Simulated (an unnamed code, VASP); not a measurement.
# Two plane-wave programs on GaN

```
Ga N
1.0
     0.00000    2.22771    2.22771
     2.22771    0.00000    2.22771
     2.22771    2.22771    0.00000
Ga N
1 1
Direct
  0.00000 0.00000 0.00000
  0.25000 0.25000 0.25000
```

Alike in both runs: functional LDA; k mesh 16 × 16 × 16; occupations fermi-dirac, width 0.05 eV; no spin polarisation.

The unnamed code relaxed the structure, and its values are those at the end. VASP's run is a single point on that final structure, the one shown.

```csv
,VASP,unnamed code
version,VASP 6.6.1,unnamed code
potentials or method,"VASP PAW LDA potentials, release 64 (Ga_d, N_h)","PAW with the unnamed code's default frozen-core files, scalar-relativistic"
plane-wave cutoff (eV),1330,420
valence electrons in the cell,18,18
```

```tsv
	VASP	unnamed code	unnamed code less VASP
gap on the k mesh at the Fermi level (eV)	1.97	1.96	-0.019
pressure (GPa)	1.0	0.0	-0.98
```

LDA's correlation is that of Perdew and Zunger in VASP and of Perdew and Wang (1992) in the unnamed code.

Cost of the runs:

- unnamed code: 20 s of wall time on 2 threads of an Intel Xeon Platinum 8488C (Sapphire Rapids), started by `dft run input.yaml --threads 2 --pin off --max-ram 5120MiB --backend cpu --events-out ev --progress --plain --runs-dir out`.

Each run was timed once on a shared host, so it is rough. The unnamed code's time covers its whole relaxation, of 7 steps. The unnamed code was a development build. These times show the scale of the cost.
